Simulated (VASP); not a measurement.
Here is a VASP 6.6.1 calculation.

INCAR

```
PREC = Accurate ; ENCUT = 500
EDIFF = 1E-6 ; ISMEAR = 0
SIGMA = 0.02 ; LREAL = False
LASPH = True ; NELM = 200
ALGO = Normal ; ISIF = 2
LWAVE = False ; LCHARG = False
ISPIN = 2 ; MAGMOM = 2 2 0 0 0 0
LORBIT = 11 ; LMAXMIX = 4
NBANDS = 39 ; GGA_COMPAT = False
```

The input KPOINTS:

```
Automatic mesh
0
Gamma
  8 8 2
```

Contents of POSCAR:

```
WSe2
1.0
    3.2497407720      0.0000000000      0.0000000000
   -1.6248703860      2.8143580640      0.0000000000
    0.0000000000      0.0000000000     12.8221368480
W Se
2 4
Direct
    0.3333333333      0.6666666667      0.2500000000
    0.6666666667      0.3333333333      0.7500000000
    0.3333333333      0.6666666667      0.6200042376
    0.6666666667      0.3333333333      0.1200042376
    0.3333333333      0.6666666667      0.8799957624
    0.6666666667      0.3333333333      0.3799957624
```

Potentials or basis: VASP PAW LDA potentials, release 64 (W_sv, Se).

The run is started by

```console
$ cat potpaw_LDA.64/W_sv/POTCAR potpaw_LDA.64/Se/POTCAR > POTCAR
$ mpirun -np 1 vasp_std > vasp.out
```

Question: Estimate the band gap on the k mesh.

Answer: 0.99 eV (least direct gap 1.97 eV).

Question: Estimate the pressure.

Answer: 0.8 GPa.

Question: What does it give for the net moment?

Answer: 0.00 μB per cell.

Question: Predict the largest force.

Answer: 0.103 eV/Å.

Forces in eV/Å, atoms in the order of the input:
```
W    0.000  0.000  0.000
W    0.000  0.000  0.000
Se   0.000  0.000 -0.103
Se   0.000  0.000 -0.103
Se   0.000  0.000  0.103
Se   0.000  0.000  0.103
```

Caveat: spin-orbit coupling is left out, which moves the levels of the heavy elements.

**Measured values to compare with.**

“Time-resolved XUV ARPES with tunable 24–33 eV laser pulses at 30 meV resolution”, 2019, pmc:6684652 reports, for a bulk crystal of WSe2: band gap 1.3 eV (indirect).

A measured gap of WSe2 is 1.3 eV (indirect; “Time-resolved XUV ARPES with tunable 24–33 eV laser pulses at 30 meV resolution”, 2019, pmc:6684652); the calculated 0.99 eV misses it by -0.31 eV. Spin-orbit coupling on Se, W is left out. The value is that of LDA on a finite k mesh, which can miss the band edges, without temperature or zero-point motion. Semilocal functionals fall short of measured gaps as a rule.

Run time: the LDA single point behind this (6 atoms in its input) took 3.7 min of wall time on one MPI rank of virtual AMD Turin. The host was shared, so the time is rough.
